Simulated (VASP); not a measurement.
A run of VASP 6.6.1 is set up as follows.

Contents of INCAR:

```
ALGO = Normal
EDIFF = 1E-6
EDIFFG = -0.01
ENCUT = 600
GGA = PS
IBRION = 2
ISIF = 3
ISMEAR = -1
LASPH = True
LCHARG = False
LREAL = False
LWAVE = False
NELM = 100
NSW = 60
PREC = Accurate
PSTRESS = 100.0
SIGMA = 0.05
```

The input KPOINTS:

```
k-points
0
Gamma
  5 5 5
```

File POSCAR:

```
CsPbCl3
1.0
    5.6050000000      0.0000000000      0.0000000000
    0.0000000000      5.6050000000      0.0000000000
    0.0000000000      0.0000000000      5.6050000000
Pb Cs Cl
1 1 3
Direct
    0.5000000000      0.5000000000      0.5000000000
    0.0000000000      0.0000000000      0.0000000000
    0.5000000000      0.0000000000      0.5000000000
    0.0000000000      0.5000000000      0.5000000000
    0.5000000000      0.5000000000      0.0000000000
```

Potentials or basis: VASP PAW PBE potentials, release 64 (Pb_d, Cs_sv, Cl).

The run is started by

```bash
$ cat potpaw_PBE.64/Pb_d/POTCAR potpaw_PBE.64/Cs_sv/POTCAR potpaw_PBE.64/Cl/POTCAR > POTCAR
$ mpirun -np 1 vasp_std > vasp.out
```

Problem. Predict the relaxed volume.

Solution. 28.06 Å³/atom.

Problem. What does it give for the space group after relaxing (to 0.1 Å)?

Solution. Pm-3m (No. 221).

Problem. What does it give for the relaxed cell?

Solution. a = 5.196 Å, b = 5.196 Å, c = 5.196 Å, α = 90.00°, β = 90.00°, γ = 90.00°.

Problem. Predict the band gap on the k mesh.

Solution. 2.21 eV.

The path:
```csv
step,energy change (eV),largest force (eV/Å),pressure (GPa),volume (Å³)
1,0.0000,0.0000,0.14,176.09
2,2.1200,0.0000,18.29,126.43
3,0.9164,0.0000,9.93,140.42
4,0.9579,0.0000,10.24,139.76
5,0.9072,0.0000,9.86,140.57
6,0.9254,0.0000,10.00,140.28
```

Caveat: the cell is relaxed towards a set pressure, so the run minimises the enthalpy, not the energy; the volume moved by over 15 % at a fixed basis, so the end points are rough; the PAW data sets were made with another functional, which shifts forces and pressure a little; spin-orbit coupling is left out, which moves the levels of the heavy elements; an odd mesh through Γ misses points on the zone boundary, where band edges can lie. Expect the measured gap to be larger: semilocal functionals such as PBEsol lack the derivative discontinuity.

Time and hardware: the PBEsol cell relaxation behind this (5 atoms in its input) took 7.4 min of wall time on one MPI rank of AMD EPYC 7R43 (Zen 3). The host was shared with other jobs.
